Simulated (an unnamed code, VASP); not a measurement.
Two plane-wave programs on Ca32H

```
Ca H
1.0
    11.16000    0.00000    0.00000
     0.00000   11.16000    0.00000
     0.00000    0.00000   11.16000
Ca H
32 1
Direct
  0.50091 0.00172 0.00154
  0.74944 0.25064 0.99994
  0.74940 0.00016 0.25054
  0.99992 0.00014 0.00004
  0.25171 0.25091 0.00154
  0.50064 0.49944 0.99994
  0.74916 0.74841 0.00152
  0.25168 0.00169 0.25068
  0.50865 0.25865 0.25852
  0.74143 0.49144 0.25851
  0.50071 0.00024 0.49924
  0.74147 0.25860 0.49134
  0.74926 0.00169 0.74824
  0.99840 0.49917 0.00152
  0.25014 0.74992 0.00004
  0.99996 0.25066 0.25052
  0.25015 0.49941 0.25054
  0.50065 0.74997 0.25052
  0.99838 0.00172 0.49904
  0.25023 0.25071 0.49924
  0.50860 0.49147 0.49133
  0.74941 0.74994 0.49928
  0.25014 0.00015 0.74982
  0.50073 0.25073 0.74966
  0.74937 0.49937 0.74971
  0.99842 0.74842 0.25073
  0.99993 0.49941 0.49928
  0.25171 0.74839 0.49904
  0.99839 0.25087 0.74823
  0.25169 0.49927 0.74824
  0.50086 0.74840 0.74823
  0.99991 0.74992 0.74982
  0.62529 0.37535 0.37401
```

Alike in both runs: functional PBEsol; k mesh 1 × 1 × 1; occupations fermi-dirac, width 0.05 eV; no spin polarisation.

The unnamed code relaxed the structure, and its values are those at the end. VASP's run is a single point on that final structure, the one shown.

|  | VASP | unnamed code |
| --- | --- | --- |
| version | VASP 6.6.1 | unnamed code |
| potentials or method | VASP PAW PBE potentials, release 64 (Ca_sv, H) | scalar-relativistic, plane waves, PAW |
| plane-wave cutoff (eV) | 520 | 420 |
| valence electrons in the cell | 321 | 321 |

```csv
,VASP,unnamed code,unnamed code less VASP
rms of the force components (eV/Å),0.009,0.008,-0.0009
```

VASP's potentials were made for PBE, not for PBEsol.

Time and hardware:

|  | unnamed code | VASP |
| --- | --- | --- |
| wall time | 7 s | not given |
| run on | 4 threads | 1 core |
| processor | Intel Xeon Platinum 8488C (Sapphire Rapids) | Intel Xeon Platinum 8259CL (Skylake/Cascade Lake) |
| launch command | `dft run input.yaml --threads 4 --pin off --max-ram 10240MiB --backend cpu --events-out ev --progress --plain --runs-dir out` | `mpirun -np 1 vasp_gam > vasp.out` |

Each time is that of a single run on a host shared with other jobs, which can slow it. The unnamed code's time covers its whole relaxation, of 3 steps. The unnamed code was a development build.
